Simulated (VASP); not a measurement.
Input of a VASP 6.6.1 run:

Contents of INCAR:

```
SYSTEM = Ta
PREC     = Accurate       ! precision mode
ENCUT    = 400            ! plane-wave cutoff, eV
EDIFF    = 1E-8           ! SCF threshold, eV
ISMEAR   = -1             ! smearing method
SIGMA    = 0.08           ! smearing width, eV
LREAL    = .FALSE.        ! projectors in reciprocal space
LASPH    = .TRUE.         ! aspherical terms in the spheres
NELM     = 120            ! most SCF steps
ALGO     = Normal         ! electronic algorithm
ISIF     = 2              ! what is computed and relaxed
LWAVE    = .FALSE.        ! write WAVECAR
LCHARG   = .FALSE.        ! write CHGCAR
GGA      = PS             ! functional
LEFG     = .TRUE.       
NBANDS   = 12             ! bands
GGA_COMPAT= .FALSE.
```

The input KPOINTS:

```
Automatic mesh
0
G
  17 17 17
  0 0 0
```

The input POSCAR:

```
Ta
1.0
   -1.6512800000      1.6512800000      1.6347672000
    1.6512800000     -1.6512800000      1.6347672000
    1.6512800000      1.6512800000     -1.6347672000
Ta
1
Direct
    0.0000000000      0.0000000000      0.0000000000
```

Potentials or basis: VASP PAW PBE potentials, release 64 (Ta_pv).

Launch:

```sh
$ cat potpaw_PBE.64/Ta_pv/POTCAR > POTCAR
$ mpirun -np 1 vasp_std > vasp.out
```

(1) Estimate the pressure.

(2) What does it give for the band gap on the k mesh?

## Answers

(1) -1.7 GPa.

(2) zero (an odd number of electrons rules out a gap without spin polarisation).

Caveat: the cell differs from its parent crystal (zz strain of -1 %); without QUAD_EFG the Cq values of the log hold for a quadrupole moment of 1 mb, not for the nuclei; the PAW data sets were made with another functional, which shifts forces and pressure a little; spin-orbit coupling is left out, which moves the levels of the heavy elements.

The VASP run behind this took 38 s of wall time on one MPI rank of Intel Xeon 8481C. The host was shared with other jobs.
